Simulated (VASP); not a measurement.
Write the native input for VASP 6.6.1 that does the following.

- Task: single point
- Functional: PBE
- Potentials or basis: VASP PAW PBE potentials, release 64 (Ni, Ta_pv, Si, B)
- Cutoff: 520 eV
- k mesh: 1 × 1 × 1, shifted
- Occupations: fermi-dirac, width 0.2654 eV
- Spin: no spin polarisation
- Dipole correction: no
- Further INCAR settings: ALGO = Normal; EDIFF = 1e-06; NBANDS = 98; ISYM = 0

The structure of Ta4Si3Ni10B3 lies in POSCAR:

```
Ta4Si3Ni10B3
1.0
    6.0946900000      0.0719860000      0.0170140000
    0.0719860000      6.1851890000     -0.1047880000
    0.0170140000     -0.1047880000      6.4497760000
Ni Ta Si B
10 4 3 3
Direct
    0.5457424746      0.9596064487      0.2931449058
    0.4217550225      0.3457389392      0.1346255361
    1.0420566277      0.7148904993      0.8974247159
    0.6332271932      0.0568568521      0.7610591730
    0.8389864847     -0.0390678816      0.0093336015
   -0.0058217023      0.8846862440      0.3205857928
    0.3780656369      0.9598610710     -0.0136602398
    0.7373944425      0.5939401906      0.2414533118
    0.2758279698      0.8527883038      0.6358417786
    0.4477165144      0.3109104096      0.5145433316
    0.4401054666      0.5909134600      0.8014645292
    0.8377021390      0.7201011245      0.5897467280
    0.8639056028      0.2607604698      0.4706158909
    0.8322914797      0.3467785845      0.9016244327
    0.3552230946      0.6698283864      0.2820671929
    0.0379572596      0.5110651117      0.1950003669
    0.2010167253      0.2547427094      0.7431212930
    0.1766511668      0.5809660651      0.5401126689
    0.2778660931     -0.0112748815      0.3752165833
    1.0956024198      0.1480069868      0.0412282189
```

These files were run (other wordings do the same):

INCAR

```
ALGO     = Normal         # electronic algorithm
EDIFF    = 1E-6           # SCF threshold, eV
ENCUT    = 520            # plane-wave cutoff, eV
GGA      = PE             # functional
GGA_COMPAT= F            
ISIF     = 2              # what is computed and relaxed
ISMEAR   = -1             # smearing method
ISYM     = 0            
LASPH    = T              # aspherical terms in the spheres
LCHARG   = F              # write CHGCAR
LREAL    = F              # projectors in reciprocal space
LWAVE    = F              # write WAVECAR
NBANDS   = 98             # bands
NELM     = 120            # most SCF steps
PREC     = Accurate       # precision mode
SIGMA    = 0.2654         # smearing width, eV
```

KPOINTS

```
Automatic mesh
0
Gamma
  1 1 1
  0.25 0.25 0.25
```

Potentials or basis: VASP PAW PBE potentials, release 64 (Ni, Ta_pv, Si, B).

Launch:

```bash
$ cat potpaw_PBE.64/Ni/POTCAR potpaw_PBE.64/Ta_pv/POTCAR potpaw_PBE.64/Si/POTCAR potpaw_PBE.64/B/POTCAR > POTCAR
$ mpirun -np 1 vasp_std > vasp.out
```

It gave:

The pressure is 18.0 GPa and the largest force is 5.903 eV/Å. The band gap on the k mesh is zero (an odd number of electrons rules out a gap without spin polarisation).

Caveat: the k points lie up to 1.03 Å⁻¹ apart, too coarse for converged energies and pressures of a metal; the atoms stand as in a frame of molecular dynamics; so wide a smearing shifts energies and pressures; spin-orbit coupling is left out, which moves the levels of the heavy elements.

It took 2.7 min on 1 thread of Intel Xeon 8481C, on a shared host, peak memory 0.34 GiB.
